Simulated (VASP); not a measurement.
# PtS2 (P-3m1) in VASP: further runs

PtS2 is run at these levels: PBE; tasks: relaxation of the atoms.

Program: VASP 6.6.1. These are calculated values, not measurements. Logs are shortened: lines on timing, memory, paths and dates and some standing lists are left out, and cuts for length are marked.

### 1 The cell of the first run

It takes space group P-3m1 (No. 164, trigonal). Conventional cell: a = 3.702 Å, b = 3.702 Å, c = 6.172 Å, α = 90.00°, β = 90.00°, γ = 120.00°. Pt (site symmetry -3m) has 6 S at 2.43 Å within 3.2 Å. S (site symmetry 3m) has 3 Pt at 2.43 Å and 3 S at 3.16 Å within 3.2 Å.

### 2 Relaxation of the atoms, PBE

Contents of INCAR:

```
SYSTEM = PtS2
ALGO     = Normal         ! electronic algorithm
EDIFF    = 1E-6           ! SCF threshold, eV
EDIFFG   = -0.01          ! ionic threshold
ENCUT    = 520            ! plane-wave cutoff, eV
GGA      = PE             ! functional
IBRION   = 2              ! ionic algorithm
ISIF     = 2              ! what is computed and relaxed
ISMEAR   = 0              ! smearing method
LASPH    = .TRUE.         ! aspherical terms in the spheres
LCHARG   = .FALSE.        ! write CHGCAR
LREAL    = .FALSE.        ! projectors in reciprocal space
LWAVE    = .FALSE.        ! write WAVECAR
NELM     = 80             ! most SCF steps
NSW      = 50             ! ionic steps
PREC     = Accurate       ! precision mode
SIGMA    = 0.05           ! smearing width, eV
```

Contents of KPOINTS:

```
k-points
0
G
  9 9 4
  0 0 0
```

Contents of POSCAR:

```
PtS2
1.0
    3.7018000000      0.0000000000      0.0000000000
   -1.8509000000      3.2058528397      0.0000000000
    0.0000000000      0.0000000000      6.1718000000
Pt S
1 2
Direct
    0.0000000000      0.0000000000      0.0000000000
    0.3333333333      0.6666666667      0.1889525212
    0.6666666667      0.3333333333      0.8110474788
```

Potentials or basis: VASP PAW PBE potentials, release 64 (Pt, S).

Run with:

```bash
$ cat potpaw_PBE.64/Pt/POTCAR potpaw_PBE.64/S/POTCAR > POTCAR
$ mpirun -np 1 vasp_std > vasp.out
```

OUTCAR:

```text
SYSTEM = PtS2
   EDIFF = 1E-6
   EDIFFG = -0.01
   ENCUT = 520
   GGA = PE
   IBRION = 2
   ISIF = 2
   ISMEAR = 0
   LASPH = .TRUE.
   LREAL = .FALSE.
   NELM = 80
   NSW = 50
   PREC = Accurate

 ion  position               nearest neighbor table
   1  0.000  0.000  0.000-   2 2.43   3 2.43   2 2.43   3 2.43   3 2.43   2 2.43
   2  0.333  0.667  0.189-   1 2.43   1 2.43   1 2.43
   3  0.667  0.333  0.811-   1 2.43   1 2.43   1 2.43

  LATTYP: Found a hexagonal cell.
 ALAT       =     3.7018000000
 C/A-ratio  =     1.6672429629

  Lattice vectors:

 A1 = (   3.7018000000,   0.0000000000,   0.0000000000)
 A2 = (  -1.8509000000,   3.2058528397,   0.0000000000)
 A3 = (   0.0000000000,   0.0000000000,   6.1718000000)

Analysis of symmetry for initial positions (statically):
=====================================================================
 Subroutine PRICEL returns:
 Original cell was already a primitive cell.

 Routine SETGRP: Setting up the symmetry group for a
 hexagonal supercell.

 Subroutine GETGRP returns: Found 12 space group operations
 (whereof 12 operations were pure point group operations)
 out of a pool of 24 trial point group operations.

The static configuration has the point symmetry D_3d.

Analysis of symmetry for dynamics (positions and initial velocities):
=====================================================================
 Subroutine PRICEL returns:
 Original cell was already a primitive cell.

 Routine SETGRP: Setting up the symmetry group for a
 hexagonal supercell.

 Subroutine GETGRP returns: Found 12 space group operations
 (whereof 12 operations were pure point group operations)
 out of a pool of 24 trial point group operations.

The dynamic configuration has the point symmetry D_3d.

 Subroutine INISYM returns: Found 12 space group operations
 (whereof 12 operations are pure point group operations),
 and found     1 'primitive' translations

----------------------------------------------------------------------------------------

                                     Primitive cell

  volume of cell :      73.2434

  direct lattice vectors                    reciprocal lattice vectors
     3.701800000  0.000000000  0.000000000     0.270138851  0.155964739  0.000000000
    -1.850900000  3.205852840  0.000000000     0.000000000  0.311929477  0.000000000
     0.000000000  0.000000000  6.171800000     0.000000000  0.000000000  0.162027285

  length of vectors
     3.701800000  3.701800000  6.171800000     0.311929477  0.311929477  0.162027285

  position of ions in fractional coordinates (direct lattice)
     0.000000000  0.000000000  0.000000000
     0.333333333  0.666666667  0.188952521
     0.666666667  0.333333333  0.811047479

  ion indices of the primitive-cell ions
   primitive index   ion index
                 1           1
                 2           2
                 3           3

----------------------------------------------------------------------------------------

 KPOINTS: k-points

Automatic generation of k-mesh.
 Grid dimensions read from file:
 generate k-points for:    9    9    4

 Generating k-lattice:

  Cartesian coordinates                     Fractional coordinates (reciprocal lattice)
     0.030015428  0.017329415  0.000000000     0.111111111  0.000000000  0.000000000
     0.000000000  0.034658831  0.000000000     0.000000000  0.111111111  0.000000000
     0.000000000  0.000000000  0.040506821     0.000000000  0.000000000  0.250000000

  Length of vectors
     0.034658831  0.034658831  0.040506821

  Shift w.r.t. Gamma in fractional coordinates (k-lattice)
     0.000000000  0.000000000  0.000000000

 Subroutine IBZKPT returns following result:
 ===========================================

 Found     43 irreducible k-points:

 Following reciprocal coordinates:
            Coordinates               Weight
  0.000000  0.000000  0.000000      1.000000
  0.111111 -0.000000  0.000000      6.000000
  0.222222 -0.000000  0.000000      6.000000
  0.333333 -0.000000  0.000000      6.000000
  0.444444 -0.000000  0.000000      6.000000
  0.111111  0.111111  0.000000      6.000000
[... 16 lines left out ...]
  0.222222  0.111111  0.250000     12.000000
 -0.111111  0.333333  0.250000     12.000000
 [... further k-points ...]
   k-points           NKPTS =     43   k-points in BZ     NKDIM =     43   number of bands    NBANDS=     15
   number of dos      NEDOS =    301   number of ions     NIONS =      3
   total plane-waves  NPLWV =  37632
   dimension x,y,z NGX =    28 NGY =   28 NGZ =   48
   dimension x,y,z NGXF=    56 NGYF=   56 NGZF=   96
   ions per type =               1   2
   NGX,Y,Z   is equivalent  to a cutoff of  12.57, 12.57, 12.93 a.u.
   NGXF,Y,Z  is equivalent  to a cutoff of  25.15, 25.15, 25.86 a.u.
 SYSTEM =  PtS2
   PREC   = accura    normal or accurate (medium, high low for compatibility)
   ISTART =      0    job   : 0-new  1-cont  2-samecut
   ICHARG =      2    charge: 1-file 2-atom 10-const
   ISPIN  =      1    spin polarized calculation?
   LNONCOLLINEAR =      F non collinear calculations
   LSORBIT =      F    spin-orbit coupling
   LASPH  =      T    aspherical Exc in radial PAW
   ENCUT  =  520.0 eV  38.22 Ry    6.18 a.u.   6.88  6.88 11.48*2*pi/ulx,y,z
   NELM   =     80;   NELMIN=  2; NELMDL= -5     # of ELM steps
   EDIFF  = 0.1E-05   stopping-criterion for ELM
   LREAL  =      F    real-space projection
   EDIFFG = -.1E-01   stopping-criterion for IOM
   NSW    =     50    number of steps for IOM
   IBRION =      2    ionic relax: 0-MD 1-quasi-New 2-CG
   NFREE  =      1    steps in history (QN), initial steepest desc. (CG)
   ISIF   =      2    stress and relaxation
   ISYM   =      2    0-nonsym 1-usesym 2-fastsym
   POTIM  = 0.5000    time-step for ionic-motion
   TEBEG  =    0.0;   TEEND  =   0.0 temperature during run
   PSTRESS=    0.0 pullay stress
   NELECT =      22.0000    total number of electrons
   NUPDOWN=      -1.0000    fix difference up-down
   EMIN   =  10.00;   EMAX   =-10.00  energy-range for DOS
   EFERMI =   0.00;   METHOD = LEGACY
   ISMEAR =     0;   SIGMA  =   0.05  broadening in eV -4-tet -1-fermi 0-gaus
   EFERMI_NEDOS =   21; number of points for ismear=-14 and -15
   IALGO  =     38    algorithm
   IMIX   =      4    mixing-type and parameters
     AMIX     =   0.40;   BMIX     =  1.00
     AMIX_MAG =   1.60;   BMIX_MAG =  1.00
  volume/ion in A,a.u.               =      24.41       164.76
  Fermi-wavevector in a.u.,A,eV,Ry     =   1.096376  2.071851 16.354758  1.202041
  Thomas-Fermi vector in A             =   2.232717
   LORBIT       =      0    0 simple, 1 ext, 2 COOP (PROOUT), +10 PAW based schemes
   GGA     = PE    functional components
   LHFCALC =     F    Hartree Fock is set to
   AEXX    =    0.0000 exact exchange contribution
   IVDW    =     0    specifies the selected vdW correction
   LEPSILON=     F    determine dielectric tensor
   LRPA    =     F    only Hartree local field effects (RPA)
 conjugate gradient relaxation of ions
 non-spin polarized calculation
 Gauss-broadening in eV      SIGMA  =   0.05
  energy-cutoff  :      520.00
  volume of cell :       73.24
 maximum number of plane-waves:      1989
   NGX = 13   NGY = 13   NGZ = 23

--------------------------------------- Ionic step        1  -------------------------------------------

 number of electron      21.9999998 magnetization

 Free energy of the ion-electron system (eV)
  ---------------------------------------------------
  ext. energy  EPLUGINS =         0.00000000
  ---------------------------------------------------
  free energy    TOTEN  =       -15.37048509 eV

  energy without entropy =      -15.37048509  energy(sigma->0) =      -15.37048509

------------------------ aborting loop because EDIFF is reached ----------------------------------------

  FORCE on cell =-STRESS in cart. coord.  units (eV):
  Direction    XX          YY          ZZ          XY          YZ          ZX
  --------------------------------------------------------------------------------------
  -------------------------------------------------------------------------------------
  Total       -2.8589077     -2.8589077     -0.2749145      0.0000000      0.0000000      0.0000000
  in kB      -62.5377619    -62.5377619     -6.0136744      0.0000000      0.0000000      0.0000000
  external PRESSURE =     -43.6963994 kB  Pullay stress =       0.0000000 kB
[... 59 lines left out ...]
  energy  without entropy=      -15.3712307937  energy(sigma->0) =      -15.37123079

--------------------------------------- Ionic step        3  -------------------------------------------

 number of electron      21.9999998 magnetization

 Free energy of the ion-electron system (eV)
  ---------------------------------------------------
  ext. energy  EPLUGINS =         0.00000000
  ---------------------------------------------------
  free energy    TOTEN  =       -15.37144423 eV

  energy without entropy =      -15.37144423  energy(sigma->0) =      -15.37144423

 E-fermi :   3.2867     XC(G=0):  -8.8504

 val. band max:        3.0665899136   @ k =   0.1111   0.1111   0.0000
 cond. band min:       4.3254424718   @ k =   0.0000   0.2222   0.2500
 fundamental gap:      1.2588525582
 Fermi energy:         3.2866909228

 k-point     1 :       0.0000    0.0000    0.0000
  band No.  band energies     occupation
      1     -11.0223      2.00000
      2      -8.6574      2.00000
      3      -2.7139      2.00000
      4      -2.7139      2.00000
      5      -2.0896      2.00000
      6       0.0684      2.00000
      7       0.0684      2.00000
      8       2.0568      2.00000
      9       2.3494      2.00000
     10       2.3494      2.00000
     11       2.6886      2.00000
     12       5.7910      0.00000
     13       5.7910      0.00000
     14       7.9812      0.00000
     15       8.7318      0.00000
[... 397 lines left out ...]
 k-point    24 :      -0.1111    0.3333    0.2500
  band No.  band energies     occupation
      1     -10.1685      2.00000
      2      -8.9870      2.00000
      3      -2.3550      2.00000
      4      -2.2286      2.00000
      5      -1.6639      2.00000
      6      -0.8414      2.00000
      7      -0.5000      2.00000
      8       0.7287      2.00000
      9       1.9358      2.00000
     10       2.1179      2.00000
     11       2.9347      2.00000
     12       4.4279      0.00000
     13       5.1313      0.00000
     14       9.0498      0.00000
     15      10.6211      0.00000

 [... further k-points ...]

------------------------ aborting loop because EDIFF is reached ----------------------------------------

  FORCE on cell =-STRESS in cart. coord.  units (eV):
  Direction    XX          YY          ZZ          XY          YZ          ZX
  --------------------------------------------------------------------------------------
  -------------------------------------------------------------------------------------
  Total       -2.6585544     -2.6585544     -0.0363984      0.0000000      0.0000000      0.0000000
  in kB      -58.1550931    -58.1550931     -0.7962042      0.0000000      0.0000000      0.0000000
  external PRESSURE =     -39.0354634 kB  Pullay stress =       0.0000000 kB
[... 18 lines left out ...]
  FREE ENERGIE OF THE ION-ELECTRON SYSTEM (eV)
  ---------------------------------------------------
  free  energy   TOTEN  =       -15.3714442303 eV

  energy  without entropy=      -15.3714442303  energy(sigma->0) =      -15.37144423

 reached required accuracy - stopping structural energy minimisation
```

It took 1.7 min on 1 thread of Intel Xeon (Emerald Rapids), shared host; peak memory 0.21 GiB.

What came out:

```yaml
Free_energy: -15.3714 eV
Energy_gained_by_relaxing: 0.3 meV/atom
Ionic_steps: 3
Pressure_after_relaxing: -3.9 GPa
Largest_force_after_relaxing: 0.005 eV/Å
Band_gap_on_the_k_mesh: 1.26 eV (least direct gap 1.32 eV)
```

Forces in eV/Å, atoms in the order of the input:
```
Pt   0.000  0.000  0.000
S    0.000  0.000 -0.005
S    0.000  0.000  0.005
```

The path:
```tsv
step	energy change (eV)	largest force (eV/Å)	pressure (GPa)
1	0.0000	0.1021	-4.37
2	-0.0007	0.0482	-4.09
3	-0.0010	0.0048	-3.90
```

Final structure:
```
CELL_PARAMETERS angstrom
3.70180 0.00000 0.00000
-1.85090 3.20585 0.00000
0.00000 0.00000 6.17180
ATOMIC_POSITIONS crystal
Pt 0.00000 0.00000 0.00000
S 0.33333 0.66667 0.18751
S 0.66667 0.33333 0.81249
```

Caveat: spin-orbit coupling is left out, which moves the levels of the heavy elements; this functional lacks dispersion, which binds layers or chains, so the pressure and a relaxed spacing across them are unreliable.

### 3 Relaxation of the atoms, PBE

This run uses another cell than the first one, of 24.59 Å³/atom.

Contents of INCAR:

```
ALGO = Normal
EDIFF = 1E-7
EDIFFG = -0.01
ENCUT = 520
GGA = PE
IBRION = 2
ISIF = 2
ISMEAR = 0
LASPH = T
LCHARG = F
LREAL = F
LWAVE = F
NELM = 80
NSW = 50
PREC = Accurate
SIGMA = 0.05
```

Contents of KPOINTS:

```
k-points
0
Gamma
  9 9 4
```

Contents of POSCAR:

```
PtS2
1.0
    3.5765911006      0.0000000000      0.0000000000
   -1.7882955503      3.0974187520      0.0000000000
    0.0000000000      0.0000000000      6.6591000000
Pt S
1 2
Direct
    0.0000000000      0.0000000000      0.0000000000
    0.3333333333      0.6666666667      0.1889525212
    0.6666666667      0.3333333333      0.8110474788
```

Potentials or basis: VASP PAW PBE potentials, release 64 (Pt, S).

Run with:

```bash
$ cat potpaw_PBE.64/Pt/POTCAR potpaw_PBE.64/S/POTCAR > POTCAR
$ mpirun -np 1 vasp_std > vasp.out
```

OUTCAR:

```text
EDIFF = 1E-7
   EDIFFG = -0.01
   ENCUT = 520
   GGA = PE
   IBRION = 2
   ISIF = 2
   ISMEAR = 0
   LASPH = T
   LREAL = F
   NELM = 80
   NSW = 50
   PREC = Accurate

 ion  position               nearest neighbor table
   1  0.000  0.000  0.000-   2 2.42   3 2.42   2 2.42   3 2.42   3 2.42   2 2.42
   2  0.333  0.667  0.189-   1 2.42   1 2.42   1 2.42
   3  0.667  0.333  0.811-   1 2.42   1 2.42   1 2.42

  LATTYP: Found a hexagonal cell.
 ALAT       =     3.5765911006
 C/A-ratio  =     1.8618566710

  Lattice vectors:

 A1 = (   3.5765911006,   0.0000000000,   0.0000000000)
 A2 = (  -1.7882955503,   3.0974187520,   0.0000000000)
 A3 = (   0.0000000000,   0.0000000000,   6.6591000000)

Analysis of symmetry for initial positions (statically):
=====================================================================
 Subroutine PRICEL returns:
 Original cell was already a primitive cell.
[... 274 lines left out ...]
      8       1.8450      2.00000
      9       2.3807      2.00000
     10       2.4491      2.00000
     11       2.4491      2.00000
     12       5.9132      0.00000
     13       5.9132      0.00000
     14       8.0987      0.00000
[... 401 lines left out ...]
      2      -9.2207      2.00000
      3      -2.5760      2.00000
      4      -2.3992      2.00000
      5      -1.8241      2.00000
      6      -1.2104      2.00000
      7      -0.6924      2.00000
      8       0.6616      2.00000
      9       1.9048      2.00000
     10       2.1632      2.00000
     11       2.7400      2.00000
     12       4.5827      0.00000
     13       5.1669      0.00000
     14       9.3330      0.00000
     15      10.3953      0.00000

 [... further k-points ...]

------------------------ aborting loop because EDIFF is reached ----------------------------------------

  FORCE on cell =-STRESS in cart. coord.  units (eV):
  Direction    XX          YY          ZZ          XY          YZ          ZX
  --------------------------------------------------------------------------------------
  -------------------------------------------------------------------------------------
  Total       -0.1246759     -0.1246759     -0.0523439      0.0000000      0.0000000      0.0000000
  in kB       -2.7077482     -2.7077482     -1.1368196      0.0000000      0.0000000      0.0000000
  external PRESSURE =      -2.1841053 kB  Pullay stress =       0.0000000 kB
[... 18 lines left out ...]
  FREE ENERGIE OF THE ION-ELECTRON SYSTEM (eV)
  ---------------------------------------------------
  free  energy   TOTEN  =       -15.4653339099 eV

  energy  without entropy=      -15.4653339099  energy(sigma->0) =      -15.46533391

 reached required accuracy - stopping structural energy minimisation
```

OSZICAR:

```text
N       E                     dE             d eps       ncg     rms          rms(c)
DAV:   1     0.124019991348E+03    0.12402E+03   -0.10073E+04  1306   0.126E+03
DAV:   2    -0.103132707313E+02   -0.13433E+03   -0.13100E+03  1670   0.240E+02
DAV:   3    -0.167231104174E+02   -0.64098E+01   -0.63780E+01  1689   0.581E+01
[... 26 lines left out ...]
DAV:   3    -0.154653375362E+02    0.29485E-04   -0.30387E-04  1654   0.165E-01    0.111E-01
DAV:   4    -0.154653350662E+02    0.24700E-05   -0.74884E-05  1675   0.799E-02    0.399E-02
DAV:   5    -0.154653346589E+02    0.40731E-06   -0.19889E-05  1598   0.477E-02    0.113E-02
DAV:   6    -0.154653339337E+02    0.72520E-06   -0.30019E-06  1549   0.124E-02    0.110E-02
DAV:   7    -0.154653339099E+02    0.23796E-07   -0.55329E-07  1668   0.504E-03
   3 F= -.15465334E+02 E0= -.15465334E+02  d E =-.137038E-01
```

CONTCAR:

```text
PtS2
   1.00000000000000
     3.5765911006000000    0.0000000000000000    0.0000000000000000
    -1.7882955503000000    3.0974187519999998    0.0000000000000000
     0.0000000000000000    0.0000000000000000    6.6590999999999996
  Pt              S
     1     2
Direct
     0.0000000000000000    0.0000000000000000    0.0000000000000000
     0.3333333332999970    0.6666666667000030    0.1839664746050448
     0.6666666667000030    0.3333333332999970    0.8160335253949552

  0.00000000E+00  0.00000000E+00  0.00000000E+00
  0.00000000E+00  0.00000000E+00  0.00000000E+00
  0.00000000E+00  0.00000000E+00  0.00000000E+00
```

Run time: 2 min. Hardware: 1 thread of Intel Xeon (Emerald Rapids), shared host; peak memory 0.22 GiB.

Results:

* Free energy: -15.4653 eV
* Energy gained by relaxing: 4.6 meV/atom
* Ionic steps: 3
* Pressure after relaxing: -0.2 GPa
* Largest force after relaxing: 0.004 eV/Å
* Band gap on the k mesh: 1.62 eV

Forces on the atoms (eV/Å):
```
Pt   0.000  0.000  0.000
S    0.000  0.000 -0.004
S    0.000  0.000  0.004
```

The path:
| step | energy change (eV) | largest force (eV/Å) | pressure (GPa) |
| --- | --- | --- | --- |
| 1 | 0.0000 | 0.4040 | -2.06 |
| 2 | -0.0113 | 0.1719 | -0.99 |
| 3 | -0.0137 | 0.0040 | -0.22 |

Final structure:
```yaml
crystal:
  lattice:
    - [3.57659, 0.00000, 0.00000]
    - [-1.78830, 3.09742, 0.00000]
    - [0.00000, 0.00000, 6.65910]
  atoms:
    - { symbol: Pt, position: [0.00000, 0.00000, 0.00000] }
    - { symbol: S, position: [0.33333, 0.66667, 0.18397] }
    - { symbol: S, position: [0.66667, 0.33333, 0.81603] }
```

Caveat: spin-orbit coupling is left out, which moves the levels of the heavy elements; this functional lacks dispersion, which binds layers or chains, so the pressure and a relaxed spacing across them are unreliable.

(Part 1 of 2 ends here.)
